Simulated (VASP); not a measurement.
# LiNbO3 (R-3c) in VASP: notebook, part 2 of 2

VASP 6.6.1. Earlier steps stand in the parts before.

## (4) Single point, PBE

This run uses another cell than the first one, of 10.54 Å³/atom.

File INCAR:

```
SYSTEM = LiNbO3
ALGO = Normal
EDIFF = 1E-6
ENCUT = 520
GGA = PE
ISIF = 2
ISMEAR = 0
LASPH = .TRUE.
LCHARG = .TRUE.
LELF = .TRUE.
LREAL = .FALSE.
LVHAR = .TRUE.
LWAVE = .FALSE.
NBANDS = 45
NELM = 80
PREC = Accurate
SIGMA = 0.05
```

File KPOINTS:

```
k-points
0
G
  6 6 6
  0 0 0
```

File POSCAR:

```
LiNbO3
1.0
    2.5506000000      1.4725895967      4.6751000000
   -2.5506000000      1.4725895967      4.6751000000
    0.0000000000     -2.9451791931      4.6751000000
Li Nb O
2 2 6
Direct
    0.2500000000      0.2500000000      0.2500000000
    0.7500000000      0.7500000000      0.7500000000
    0.0000000000      0.0000000000      0.0000000000
    0.5000000000      0.5000000000      0.5000000000
    0.1303353734      0.3696646266      0.7500000000
    0.7500000000      0.1303353734      0.3696646266
    0.3696646266      0.7500000000      0.1303353734
    0.8696646266      0.6303353734      0.2500000000
    0.2500000000      0.8696646266      0.6303353734
    0.6303353734      0.2500000000      0.8696646266
```

Started as:

```bash
$ cat potpaw_PBE.64/Li_sv/POTCAR potpaw_PBE.64/Nb_sv/POTCAR potpaw_PBE.64/O/POTCAR > POTCAR
$ mpirun -np 1 vasp_std > vasp.out
```

It took 3.5 min on 1 thread of AMD EPYC 9R14 (Zen 4), shared host; peak memory 0.28 GiB.

It converged, with:

```yaml
Free_energy: -79.6141 eV
Largest_force: 0.260 eV/Å
Band_gap_on_the_k_mesh: 2.54 eV (least direct gap 2.73 eV)
```

Forces in eV/Å, atoms in the order of the input:
```
Li   0.000  0.000  0.000
Li   0.000  0.000  0.000
Nb   0.000  0.000  0.000
Nb   0.000  0.000  0.000
O   -0.260  0.000  0.000
O    0.130 -0.225  0.000
O    0.130  0.225  0.000
O    0.260  0.000  0.000
O   -0.130  0.225  0.000
O   -0.130 -0.225  0.000
```

Levels at points of the mesh, in eV from the valence-band top:
```csv
k point,band 32,band 33,band 34,band 35,band 36,band 37
"(0.00, 0.00, 0.00)",-0.18,-0.15,-0.15,2.58,2.58,2.91
"(0.50, 0.00, 0.00)",-0.35,-0.25,-0.25,4.16,4.16,4.24
"(0.50, 0.50, 0.00)",-0.43,-0.39,-0.25,2.54,3.71,4.08
"(0.50, 0.50, 0.50)",-0.25,-0.25,-0.25,4.42,4.42,4.53
```

Caveat: the cutoff is under 1.25 times the usual one of these potentials, so pressure, stress and relaxed cells hold a basis-set (Pulay) error.

## (5) Single point, PBE

This run uses another cell than the first one, of 10.68 Å³/atom.

File INCAR:

```
ALGO     = Normal         # electronic algorithm
EDIFF    = 1E-7           # SCF threshold, eV
ENCUT    = 520            # plane-wave cutoff, eV
GGA      = PE             # functional
ISIF     = 2              # what is computed and relaxed
ISMEAR   = 0              # smearing method
LASPH    = T              # aspherical terms in the spheres
LCHARG   = F              # write CHGCAR
LREAL    = F              # projectors in reciprocal space
LWAVE    = F              # write WAVECAR
NBANDS   = 45             # bands
NELM     = 60             # most SCF steps
PREC     = Accurate       # precision mode
SIGMA    = 0.05           # smearing width, eV
```

File KPOINTS:

```
k-points
0
Gamma
  6 6 6
```

POSCAR: that of step 4 with these lines changed.

```diff
@@ -2,5 +2,5 @@
 1.0
-    2.5506000000      1.4725895967      4.6751000000
-   -2.5506000000      1.4725895967      4.6751000000
-    0.0000000000     -2.9451791931      4.6751000000
+    2.6115267350      1.5077656635      4.5218333333
+   -2.6115267350      1.5077656635      4.5218333333
+    0.0000000000     -3.0155313268      4.5218333334
 Li Nb O
```

Potentials or basis: VASP PAW PBE potentials, release 64 (Li_sv, Nb_sv, O).

Started as:

```bash
$ cat potpaw_PBE.64/Li_sv/POTCAR potpaw_PBE.64/Nb_sv/POTCAR potpaw_PBE.64/O/POTCAR > POTCAR
$ mpirun -np 1 vasp_std > vasp.out
```

OUTCAR:

```text
EDIFF = 1E-7
   ENCUT = 520
   GGA = PE
   ISIF = 2
   ISMEAR = 0
   LASPH = T
   LREAL = F
   NELM = 60
   PREC = Accurate

 ion  position               nearest neighbor table
   1  0.250  0.250  0.250-   9 1.99  10 1.99   8 1.99
   2  0.750  0.750  0.750-   6 1.99   7 1.99   5 1.99
   3  0.000  0.000  0.000-   5 1.99   8 1.99   6 1.99   9 1.99   7 1.99  10 1.99
   4  0.500  0.500  0.500-   5 1.99   8 1.99   7 1.99  10 1.99   9 1.99   6 1.99
   5  0.130  0.370  0.750-   3 1.99   4 1.99   2 1.99
   6  0.750  0.130  0.370-   3 1.99   4 1.99   2 1.99
   7  0.370  0.750  0.130-   4 1.99   3 1.99   2 1.99
   8  0.870  0.630  0.250-   3 1.99   4 1.99   1 1.99
[... 1374 lines left out ...]
  external PRESSURE =      30.4328039 kB  Pullay stress =       0.0000000 kB

 VOLUME and BASIS-vectors are now :
 -----------------------------------------------------------------------------
  energy-cutoff  :      520.00
  volume of cell :      106.83
      direct lattice vectors                 reciprocal lattice vectors
     2.611526735  1.507765664  4.521833333     0.191458886  0.110538839  0.073716413
    -2.611526735  1.507765664  4.521833333    -0.191458886  0.110538839  0.073716413
     0.000000000 -3.015531327  4.521833333     0.000000000 -0.221077679  0.073716413

 POSITION                                       TOTAL-FORCE (eV/Angst)
 -----------------------------------------------------------------------------------
      0.00000      0.00000      3.39138         0.000000     -0.000000     -0.000000
      0.00000      0.00000     10.17413         0.000000     -0.000000     -0.000000
      0.00000      0.00000      0.00000         0.000000     -0.000000     -0.000000
      0.00000      0.00000      6.78275         0.000000     -0.000000     -0.000000
     -0.62501     -1.50777      5.65229        -0.078913     -0.000000      0.000000
      1.61827      0.21260      5.65229         0.039457     -0.068341      0.000000
     -0.99326      1.29516      5.65229         0.039457      0.068341     -0.000000
      0.62501      1.50777      7.91321         0.078913     -0.000000     -0.000000
     -1.61827     -0.21260      7.91321        -0.039457      0.068341     -0.000000
      0.99326     -1.29516      7.91321        -0.039457     -0.068341      0.000000
 -----------------------------------------------------------------------------------
    total drift:                               -0.000000      0.000000     -0.000000

  FREE ENERGIE OF THE ION-ELECTRON SYSTEM (eV)
  ---------------------------------------------------
  free  energy   TOTEN  =       -79.7193166433 eV

  energy  without entropy=      -79.7193166433  energy(sigma->0) =      -79.71931664
```

stdout:

```text
POSCAR found type information on POSCAR LiNbO
 POSCAR found :  3 types and      10 ions
 scaLAPACK will be used
 LDA part: xc-table for (Slater+PW92), standard interpolation
 POSCAR, INCAR and KPOINTS ok, starting setup
 FFT: planning ... GRIDC
 FFT: planning ... GRID_SOFT
 FFT: planning ... GRID
 WAVECAR not read
 entering main loop
```

Wall time 3.2 min (1 thread of AMD EPYC 9R14 (Zen 4), shared host); peak memory 0.27 GiB.

Results:

| Property | Result |
| --- | --- |
| Free energy | -79.7193 eV |
| Largest force | 0.079 eV/Å |
| Band gap on the k mesh | 2.56 eV (least direct gap 2.64 eV) |

Forces in eV/Å, atoms in the order of the input:
```
Li   0.000  0.000  0.000
Li   0.000  0.000  0.000
Nb   0.000  0.000  0.000
Nb   0.000  0.000  0.000
O   -0.079  0.000  0.000
O    0.039 -0.068  0.000
O    0.039  0.068  0.000
O    0.079  0.000  0.000
O   -0.039  0.068  0.000
O   -0.039 -0.068  0.000
```

Caveat: the cutoff is under 1.25 times the usual one of these potentials, so pressure, stress and relaxed cells hold a basis-set (Pulay) error. A k mesh can miss the band edges.

## (6) Single point, PBE

This run uses another cell than the first one, of 10.71 Å³/atom.

File INCAR:

```
PREC = Accurate
ENCUT = 520
EDIFF = 1E-6
ISMEAR = 0
SIGMA = 0.05
LREAL = False
LASPH = True
NELM = 100
ALGO = Normal
ISIF = 2
LWAVE = False
LCHARG = True
GGA = PE
LELF = True
LVHAR = True
NBANDS = 45
```

File KPOINTS:

```
regular mesh
0
Gamma
  6 6 6
```

POSCAR: that of step 5 with these lines changed.

```diff
@@ -2,5 +2,5 @@
 1.0
-    2.6115267350      1.5077656635      4.5218333333
-   -2.6115267350      1.5077656635      4.5218333333
-    0.0000000000     -3.0155313268      4.5218333334
+    2.5506000000      1.4725895967      4.7517666666
+   -2.5506000000      1.4725895967      4.7517666666
+    0.0000000000     -2.9451791931      4.7517666667
 Li Nb O
```

Potentials or basis: VASP PAW PBE potentials, release 64 (Li_sv, Nb_sv, O).

Started as:

```bash
$ cat potpaw_PBE.64/Li_sv/POTCAR potpaw_PBE.64/Nb_sv/POTCAR potpaw_PBE.64/O/POTCAR > POTCAR
$ mpirun -np 1 vasp_std > vasp.out
```

It took 3.5 min on 1 thread of AMD EPYC 9R14 (Zen 4), shared host; peak memory 0.28 GiB.

Results (log left out):

```
Free energy            : -79.6079 eV
Largest force          : 0.153 eV/Å
Band gap on the k mesh : 2.45 eV (least direct gap 2.61 eV)
```

Forces on the atoms (eV/Å):
```
Li   0.000  0.000  0.000
Li   0.000  0.000  0.000
Nb   0.000  0.000  0.000
Nb   0.000  0.000  0.000
O   -0.153  0.000  0.000
O    0.076 -0.132  0.000
O    0.076  0.132  0.000
O    0.153  0.000  0.000
O   -0.076  0.132  0.000
O   -0.076 -0.132  0.000
```

Levels at points of the mesh, in eV from the valence-band top:
| k point | band 31 | band 32 | band 33 | band 34 | band 35 | band 36 | band 37 | band 38 |
| --- | --- | --- | --- | --- | --- | --- | --- | --- |
| (0.00, 0.00, 0.00) | -0.21 | -0.21 | -0.12 | -0.12 | 2.49 | 2.49 | 2.86 | 4.64 |
| (0.50, 0.00, 0.00) | -0.37 | -0.37 | -0.25 | -0.25 | 4.03 | 4.03 | 4.11 | 4.11 |
| (0.50, 0.50, 0.00) | -0.96 | -0.49 | -0.37 | -0.23 | 2.45 | 3.60 | 3.97 | 4.24 |
| (0.50, 0.50, 0.50) | -0.22 | -0.22 | -0.22 | -0.22 | 4.36 | 4.36 | 4.39 | 4.39 |

Caveat: the cutoff is under 1.25 times the usual one of these potentials, so pressure, stress and relaxed cells hold a basis-set (Pulay) error.

## (7) Overview

| cell | gap on the mesh (eV) | largest force (eV/Å) |
| --- | --- | --- |
| a = 5.461 Å, angles 55.7°, 10 atoms | 2.62 | 0.38 |
| a = 5.372 Å, angles 58.2°, 10 atoms | 2.61 | 0.19 |
| a = 5.525 Å, angles 55.0°, 10 atoms | 2.54 | 0.26 |
| a = 5.435 Å, angles 57.4°, 10 atoms | 2.56 | 0.08 |
| a = 5.590 Å, angles 54.3°, 10 atoms | 2.45 | 0.15 |

Alike in all rows: task single point; level PBE; potentials or basis VASP PAW PBE potentials, release 64 (Li_sv, Nb_sv, O); no spin polarisation; k mesh 6 × 6 × 6; cutoff (eV) 520; smearing gaussian 0.05 eV.

Caveats: the cutoff is under 1.25 times the usual one of these potentials, so pressure, stress and relaxed cells hold a basis-set (Pulay) error.

Absolute energies hang on the potentials; compare differences alone.
